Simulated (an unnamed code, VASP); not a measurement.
**SnGeTe2 in VASP and in the unnamed code**

```
Sn Ge Te
1.0
     4.51667    0.00000   -0.00911
     0.00000    4.37922    0.00000
    -0.02280    0.00000   12.53523
Sn Ge Te
2 2 4
Direct
  0.23962 0.75000 0.63446
  0.76038 0.25000 0.36554
  0.32219 0.75000 0.13224
  0.67781 0.25000 0.86776
  0.26517 0.75000 0.87781
  0.24983 0.75000 0.36422
  0.73483 0.25000 0.12219
  0.75017 0.25000 0.63578
```

Alike in both runs: functional PBE; k mesh 4 × 4 × 2; occupations gaussian, width 0.1 eV; no spin polarisation.

The unnamed code relaxed the structure, and its values are those at the end. VASP's run is a single point on that final structure, the one shown.

```csv
,VASP,unnamed code
version,VASP 6.6.1,unnamed code
potentials or method,"VASP PAW PBE potentials, release 64 (Sn_d, Ge_d, Te)","scalar-relativistic, plane waves, PAW"
plane-wave cutoff (eV),500,420
valence electrons in the cell,80,120
```

VASP gave:

```
gap on the k mesh at the Fermi level (eV) : 0.45
least direct gap on the mesh (eV)         : 0.51
pressure (GPa)                            : -0.1
rms of the force components (eV/Å)        : 0.015
```

Estimate the unnamed code's values.

gap on the k mesh at the Fermi level (eV): 0.46; least direct gap on the mesh (eV): 0.51; pressure (GPa): -0.1; rms of the force components (eV/Å): 0.013.

VASP's potentials hold 80 valence electrons a cell and the unnamed code's 120, so a difference there can come from the potentials and not from the codes.

Neither program's run includes spin-orbit coupling.

Time and hardware:

- unnamed code: 11 min of wall time on 1 thread of an Intel Xeon at 2.5 GHz (Skylake/Cascade Lake), started by `dft run input.yaml --threads 1 --pin off --max-ram 2560MiB --backend cpu --events-out ev --progress --plain --runs-dir out`.

Each run was timed once on a shared host, so it is rough. The unnamed code's time covers its whole relaxation, of 17 steps. The unnamed code was a development build.
